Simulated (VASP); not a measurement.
# Be (P6_3/mmc) in VASP: notebook

Be is run at these levels: PBEsol; tasks: single point.

All numbers are computed with VASP 6.6.1; they aren't measurements. Logs are shortened: lines on timing, memory, paths and dates and some standing lists are left out, and cuts for length are marked.

**1. The cell of the first run**

The structure is hexagonal, space group P6_3/mmc (No. 194). The conventional cell has a = 2.285 Å, b = 2.285 Å, c = 3.584 Å, α = 90.00°, β = 90.00°, γ = 120.00°. Within 2.9 Å of Be (site symmetry -6m2) lie 12 Be at 2.23 to 2.29 Å.

**2. Single point, PBEsol**

Input file INCAR:

```
  ALGO = Normal
  EDIFF = 1E-6
  ENCUT = 600
  GGA = PS
  GGA_COMPAT = False
  ISIF = 2
  ISMEAR = 0
  LASPH = True
  LCHARG = True
  LELF = True
  LREAL = False
  LVHAR = True
  LWAVE = False
  NBANDS = 9
  NELM = 120
  PREC = Accurate
  SIGMA = 0.1
```

Input file KPOINTS:

```
k-points
0
Gamma
  24 24 12
```

Input file POSCAR:

```
Be
1.0
    2.2853000000      0.0000000000      0.0000000000
   -1.1426500000      1.9791278553      0.0000000000
    0.0000000000      0.0000000000      3.5842000000
Be
2
Direct
    0.3333333333      0.6666666667      0.2500000000
    0.6666666667      0.3333333333      0.7500000000
```

Potentials or basis: VASP PAW PBE potentials, release 64 (Be).

Run with:

```sh
> cat potpaw_PBE.64/Be/POTCAR > POTCAR
> mpirun -np 1 vasp_std > vasp.out
```

OUTCAR:

```text
EDIFF = 1E-6
   ENCUT = 600
   GGA = PS
   ISIF = 2
   ISMEAR = 0
   LASPH = True
   LREAL = False
   NELM = 120
   PREC = Accurate

 ion  position               nearest neighbor table
   1  0.333  0.667  0.250-   2 2.23   2 2.23   2 2.23   2 2.23   2 2.23   2 2.23
   2  0.667  0.333  0.750-   1 2.23   1 2.23   1 2.23   1 2.23   1 2.23   1 2.23

  LATTYP: Found a hexagonal cell.
 ALAT       =     2.2853000000
 C/A-ratio  =     1.5683717674

  Lattice vectors:

 A1 = (   2.2853000000,   0.0000000000,   0.0000000000)
 A2 = (  -1.1426500000,   1.9791278553,   0.0000000000)
 A3 = (   0.0000000000,   0.0000000000,   3.5842000000)

Analysis of symmetry for initial positions (statically):
=====================================================================
 Subroutine PRICEL returns:
 Original cell was already a primitive cell.

 Routine SETGRP: Setting up the symmetry group for a
 hexagonal supercell.

 Subroutine GETGRP returns: Found 24 space group operations
 (whereof 12 operations were pure point group operations)
 out of a pool of 24 trial point group operations.

The static configuration has the point symmetry D_3d.
 The point group associated with its full space group is D_6h.

Analysis of symmetry for dynamics (positions and initial velocities):
=====================================================================
 Subroutine PRICEL returns:
 Original cell was already a primitive cell.

 Routine SETGRP: Setting up the symmetry group for a
 hexagonal supercell.

 Subroutine GETGRP returns: Found 24 space group operations
 (whereof 12 operations were pure point group operations)
 out of a pool of 24 trial point group operations.

The dynamic configuration has the point symmetry D_3d.
 The point group associated with its full space group is D_6h.

 Subroutine INISYM returns: Found 24 space group operations
 (whereof 12 operations are pure point group operations),
 and found     1 'primitive' translations

----------------------------------------------------------------------------------------

                                     Primitive cell

  volume of cell :      16.2110

  direct lattice vectors                    reciprocal lattice vectors
     2.285300000  0.000000000  0.000000000     0.437579311  0.252636533  0.000000000
    -1.142650000  1.979127855  0.000000000     0.000000000  0.505273066  0.000000000
     0.000000000  0.000000000  3.584200000     0.000000000  0.000000000  0.279002288

  length of vectors
     2.285300000  2.285300000  3.584200000     0.505273066  0.505273066  0.279002288

  position of ions in fractional coordinates (direct lattice)
     0.333333333  0.666666667  0.250000000
     0.666666667  0.333333333  0.750000000

  ion indices of the primitive-cell ions
   primitive index   ion index
                 1           1
                 2           2

----------------------------------------------------------------------------------------

 KPOINTS: k-points

Automatic generation of k-mesh.
 Grid dimensions read from file:
 generate k-points for:   24   24   12

 Generating k-lattice:

  Cartesian coordinates                     Fractional coordinates (reciprocal lattice)
     0.018232471  0.010526522  0.000000000     0.041666667  0.000000000  0.000000000
     0.000000000  0.021053044  0.000000000     0.000000000  0.041666667  0.000000000
     0.000000000  0.000000000  0.023250191     0.000000000  0.000000000  0.083333333

  Length of vectors
     0.021053044  0.021053044  0.023250191

  Shift w.r.t. Gamma in fractional coordinates (k-lattice)
     0.000000000  0.000000000  0.000000000

 Subroutine IBZKPT returns following result:
 ===========================================

 Found    427 irreducible k-points:

 Following reciprocal coordinates:
            Coordinates               Weight
  0.000000  0.000000  0.000000      1.000000
  0.041667  0.000000  0.000000      6.000000
  0.083333 -0.000000  0.000000      6.000000
  0.125000  0.000000  0.000000      6.000000
  0.166667  0.000000  0.000000      6.000000
  0.208333 -0.000000  0.000000      6.000000
[... 16 lines left out ...]
  0.416667  0.041667  0.000000     12.000000
  0.458333  0.041667  0.000000     12.000000
 [... further k-points ...]
   k-points           NKPTS =    427   k-points in BZ     NKDIM =    427   number of bands    NBANDS=      9
   number of dos      NEDOS =    301   number of ions     NIONS =      2
   total plane-waves  NPLWV =   9720
   dimension x,y,z NGX =    18 NGY =   18 NGZ =   30
   dimension x,y,z NGXF=    36 NGYF=   36 NGZF=   60
   ions per type =               2
   NGX,Y,Z   is equivalent  to a cutoff of  13.09, 13.09, 13.91 a.u.
   NGXF,Y,Z  is equivalent  to a cutoff of  26.19, 26.19, 27.83 a.u.
 SYSTEM =  unknown system
   PREC   = accura    normal or accurate (medium, high low for compatibility)
   ISTART =      0    job   : 0-new  1-cont  2-samecut
   ICHARG =      2    charge: 1-file 2-atom 10-const
   ISPIN  =      1    spin polarized calculation?
   LNONCOLLINEAR =      F non collinear calculations
   LSORBIT =      F    spin-orbit coupling
   LASPH  =      T    aspherical Exc in radial PAW
   ENCUT  =  600.0 eV  44.10 Ry    6.64 a.u.   4.56  4.56  7.16*2*pi/ulx,y,z
   NELM   =    120;   NELMIN=  2; NELMDL= -5     # of ELM steps
   EDIFF  = 0.1E-05   stopping-criterion for ELM
   LREAL  =      F    real-space projection
[... 7 lines left out ...]
   TEBEG  =    0.0;   TEEND  =   0.0 temperature during run
   PSTRESS=    0.0 pullay stress
   NELECT =       4.0000    total number of electrons
   NUPDOWN=      -1.0000    fix difference up-down
   EMIN   =  10.00;   EMAX   =-10.00  energy-range for DOS
   EFERMI =   0.00;   METHOD = LEGACY
   ISMEAR =     0;   SIGMA  =   0.10  broadening in eV -4-tet -1-fermi 0-gaus
   EFERMI_NEDOS =   21; number of points for ismear=-14 and -15
   IALGO  =     38    algorithm
   IMIX   =      4    mixing-type and parameters
     AMIX     =   0.40;   BMIX     =  1.00
     AMIX_MAG =   1.60;   BMIX_MAG =  1.00
  volume/ion in A,a.u.               =       8.11        54.70
  Fermi-wavevector in a.u.,A,eV,Ry     =   1.026814  1.940397 14.345258  1.054347
  Thomas-Fermi vector in A             =   2.160726
   LORBIT       =      0    0 simple, 1 ext, 2 COOP (PROOUT), +10 PAW based schemes
   GGA     = PS    functional components
   LHFCALC =     F    Hartree Fock is set to
   AEXX    =    0.0000 exact exchange contribution
   IVDW    =     0    specifies the selected vdW correction
   LEPSILON=     F    determine dielectric tensor
   LRPA    =     F    only Hartree local field effects (RPA)
 non-spin polarized calculation
 Gauss-broadening in eV      SIGMA  =   0.10
  energy-cutoff  :      600.00
  volume of cell :       16.21
 maximum number of plane-waves:       555
   NGX =  9   NGY =  9   NGZ = 15

 number of electron       4.0000000 magnetization

 Free energy of the ion-electron system (eV)
  ---------------------------------------------------
  ext. energy  EPLUGINS =         0.00000000
  ---------------------------------------------------
  free energy    TOTEN  =        -7.98931905 eV

  energy without entropy =       -7.98829510  energy(sigma->0) =       -7.98880708

 E-fermi :   6.7595     XC(G=0): -10.5265

 val. band max:        6.7374604548   @ k =   0.2917   0.2917   0.0000
 cond. band min:       6.7956566239   @ k =   0.2917   0.2500   0.0000
 fundamental gap:      0.0581961691
 Fermi energy:         6.7594704421

 k-point     1 :       0.0000    0.0000    0.0000
  band No.  band energies     occupation
      1      -4.3937      2.00000
      2       2.4798      2.00000
      3       7.9237      0.00000
      4      22.4198      0.00000
      5      22.4198      0.00000
      6      25.2371      0.00000
      7      25.2371      0.00000
      8      27.4122      0.00000
      9      33.4480      0.00000

 k-point     2 :       0.0417    0.0000    0.0000
  band No.  band energies     occupation
      1      -4.3445      2.00000
      2       2.5440      2.00000
      3       7.9389      0.00000
      4      22.0013      0.00000
      5      22.0936      0.00000
      6      25.2449      0.00000
      7      25.4233      0.00000
      8      27.3182      0.00000
      9      32.4771      0.00000

 k-point     3 :       0.0833   -0.0000    0.0000
  band No.  band energies     occupation
      1      -4.1968      2.00000
      2       2.7364      2.00000
      3       7.9827      0.00000
      4      20.9016      0.00000
      5      21.3558      0.00000
      6      25.2349      0.00000
      7      25.7205      0.00000
      8      27.0105      0.00000
      9      30.9857      0.00000

 k-point     4 :       0.1250    0.0000    0.0000
  band No.  band energies     occupation
      1      -3.9506      2.00000
      2       3.0567      2.00000
      3       8.0487      0.00000
      4      19.4112      0.00000
      5      20.4907      0.00000
      6      25.1538      0.00000
      7      25.8313      0.00000
      8      26.4158      0.00000
      9      29.3544      0.00000
[... 205 lines left out ...]
 k-point    22 :       0.3750    0.0417    0.0000
  band No.  band energies     occupation
      1       0.0475      2.00000
      2       5.8939      2.00000
      3       8.1731      0.00000
      4      12.8101      0.00000
      5      15.8082      0.00000
      6      16.2067      0.00000
      7      18.8103      0.00000
      8      23.6343      0.00000
      9      26.2919      0.00000

 k-point    23 :       0.4167    0.0417    0.0000
  band No.  band energies     occupation
      1       0.9533      2.00000
      2       4.8087      2.00000
      3       9.3020      0.00000
      4      13.0939      0.00000
      5      14.6394      0.00000
      6      15.3687      0.00000
      7      18.0420      0.00000
      8      23.4492      0.00000
      9      26.2856      0.00000

 k-point    24 :       0.4583    0.0417    0.0000
  band No.  band energies     occupation
      1       1.7530      2.00000
      2       3.8986      2.00000
      3      10.2564      0.00000
      4      13.3945      0.00000
      5      13.4627      0.00000
      6      15.0282      0.00000
      7      17.6366      0.00000
      8      23.3550      0.00000
      9      26.2848      0.00000

 [... further k-points ...]

------------------------ aborting loop because EDIFF is reached ----------------------------------------

  FORCE on cell =-STRESS in cart. coord.  units (eV):
  Direction    XX          YY          ZZ          XY          YZ          ZX
  --------------------------------------------------------------------------------------
  -------------------------------------------------------------------------------------
  Total       -0.3812901     -0.3812901     -0.3172083      0.0000000      0.0000000      0.0000000
  in kB      -37.6839793    -37.6839793    -31.3505960      0.0000000      0.0000000      0.0000000
  external PRESSURE =     -35.5728515 kB  Pullay stress =       0.0000000 kB

 VOLUME and BASIS-vectors are now :
 -----------------------------------------------------------------------------
  energy-cutoff  :      600.00
  volume of cell :       16.21
      direct lattice vectors                 reciprocal lattice vectors
     2.285300000  0.000000000  0.000000000     0.437579311  0.252636533  0.000000000
    -1.142650000  1.979127855  0.000000000     0.000000000  0.505273066  0.000000000
     0.000000000  0.000000000  3.584200000     0.000000000  0.000000000  0.279002288

 POSITION                                       TOTAL-FORCE (eV/Angst)
 -----------------------------------------------------------------------------------
     -0.00000      1.31942      0.89605        -0.000000      0.000000      0.000000
      1.14265      0.65971      2.68815         0.000000     -0.000000      0.000000
 -----------------------------------------------------------------------------------
    total drift:                                0.000000     -0.000000      0.000000

  FREE ENERGIE OF THE ION-ELECTRON SYSTEM (eV)
  ---------------------------------------------------
  free  energy   TOTEN  =        -7.9893190516 eV

  energy  without entropy=       -7.9882951036  energy(sigma->0) =       -7.98880708
```

It took 44 s on 1 thread of Intel Xeon 8481C, shared host; peak memory 0.17 GiB.

What came out:

* Free energy: -7.9893 eV
* Pressure: -3.6 GPa
* Band gap on the k mesh: zero (bands 2 and 3 overlap by 2.07 eV)

Stress tensor (GPa, compression positive):
```
-3.77  0.00  0.00
 0.00 -3.77  0.00
 0.00  0.00 -3.14
```

Caveat: the cell stands under tension; the PAW data sets were made with another functional, which shifts forces and pressure a little.

**3. Single point, PBEsol (6.90 Å³/atom)**

This run uses another cell than the first one, of 6.90 Å³/atom.

Input file INCAR:

```
ALGO = Fast
EDIFF = 1E-6
ENCUT = 520
GGA = PS
ISIF = 2
ISMEAR = 0
LASPH = T
LCHARG = F
LREAL = F
LWAVE = F
NBANDS = 9
NELM = 100
PREC = Accurate
SIGMA = 0.1
```

KPOINTS is that of step 2.

Input file POSCAR:

```
Be
1.0
    2.1588161865      0.0000000000      0.0000000000
   -1.0794080932      1.8695896596      0.0000000000
    0.0000000000      0.0000000000      3.4182261245
Be
2
Direct
    0.3333333333      0.6666666667      0.2500000000
    0.6666666667      0.3333333333      0.7500000000
```

Potentials or basis: VASP PAW PBE potentials, release 64 (Be).

Run with:

```sh
> cat potpaw_PBE.64/Be/POTCAR > POTCAR
> mpirun -np 1 vasp_std > vasp.out
```

Wall time 48 s (1 thread of Oxide Virtual Turin-like, shared host); peak memory 0.12 GiB.

The run converged. Its results:

```yaml
Free_energy: -7.8852 eV
Pressure: 20.0 GPa
Band_gap_on_the_k_mesh: zero (bands 2 and 3 overlap by 2.22 eV)
```

Stress tensor (GPa, compression positive):
```
20.01  0.00  0.00
 0.00 20.01  0.00
 0.00  0.00 20.09
```

Levels at points of the mesh, in eV from the Fermi level:
| k point | band 1 | band 2 | band 3 | band 4 | band 5 | band 6 |
| --- | --- | --- | --- | --- | --- | --- |
| (0.00, 0.00, 0.00) | -12.06 | -4.99 | 1.57 | 17.95 | 17.95 | 21.04 |
| (0.50, 0.00, 0.00) | -5.50 | -3.20 | 3.99 | 7.01 | 7.69 | 10.53 |
| (0.00, 0.00, 0.50) | -9.81 | -9.81 | 11.76 | 11.76 | 19.78 | 19.78 |
| (0.50, 0.00, 0.50) | -4.02 | -4.02 | 2.10 | 2.10 | 13.40 | 13.40 |

Caveat: the cell stands under pressure; the PAW data sets were made with another functional, which shifts forces and pressure a little.

**4. Single point, PBEsol (7.13 Å³/atom)**

This run uses another cell than the first one, of 7.13 Å³/atom.

Input file INCAR:

```
PREC = Accurate ; ENCUT = 520
EDIFF = 1E-7 ; ISMEAR = 0
SIGMA = 0.1 ; LREAL = F
LASPH = T ; NELM = 60
ALGO = Normal ; ISIF = 2
LWAVE = F ; LCHARG = F
GGA = PS ; NBANDS = 9
```

Input file KPOINTS:

```
regular mesh
0
Gamma
  24 24 12
```

Input file POSCAR:

```
Be
1.0
    2.1841532782      0.0000000000      0.0000000000
   -1.0920766391      1.8915322247      0.0000000000
    0.0000000000      0.0000000000      3.4532229219
Be
2
Direct
    0.3333333333      0.6666666667      0.2500000000
    0.6666666667      0.3333333333      0.7500000000
```

Run with:

```sh
> cat potpaw_PBE.64/Be/POTCAR > POTCAR
> mpirun -np 1 vasp_std > vasp.out
```

Run time: 38 s. Hardware: 1 thread of Oxide Virtual Turin-like, shared host; peak memory 0.12 GiB.

Results (log left out):

```yaml
Free_energy: -7.9351 eV
Pressure: 14.1 GPa
Band_gap_on_the_k_mesh: zero (bands 2 and 3 overlap by 2.18 eV)
```

Stress tensor (GPa, compression positive):
```
14.07  0.00  0.00
 0.00 14.07  0.00
 0.00  0.00 14.15
```

Levels at points of the mesh, in eV from the Fermi level:
```csv
k point,band 1,band 2,band 3,band 4,band 5,band 6,band 7
"(0.00, 0.00, 0.00)",-11.87,-4.84,1.47,17.46,17.46,20.49,20.49
"(0.50, 0.00, 0.00)",-5.37,-3.17,3.91,6.89,7.46,10.25,11.02
"(0.00, 0.00, 0.50)",-9.64,-9.64,11.51,11.51,19.24,19.24,19.24
"(0.50, 0.00, 0.50)",-3.91,-3.91,1.98,1.98,13.06,13.06,16.66
```

Caveat: the cell stands under pressure; the PAW data sets were made with another functional, which shifts forces and pressure a little.

**5. Summary**

```tsv
cell	cutoff (eV)	gap on the mesh (eV)	pressure (GPa)
a = 2.285, b = 2.285, c = 3.584 Å, angles 90.0, 90.0, 120.0°, 2 atoms	600	none	-3.6
a = 2.159, b = 2.159, c = 3.418 Å, angles 90.0, 90.0, 120.0°, 2 atoms	520	none	20.0
a = 2.184, b = 2.184, c = 3.453 Å, angles 90.0, 90.0, 120.0°, 2 atoms	520	none	14.1
```

Alike in all rows: task single point; level PBEsol; potentials or basis VASP PAW PBE potentials, release 64 (Be); no spin polarisation; k mesh 24 × 24 × 12; smearing gaussian 0.1 eV.

Caveats: the PAW data sets were made with another functional, which shifts forces and pressure a little; the cell stands under pressure (at least some runs); the cell stands under tension (at least some runs).

Absolute energies hang on the potentials; compare differences alone.

The gap in the log of VASP goes by the Fermi energy; the results here count the filled bands.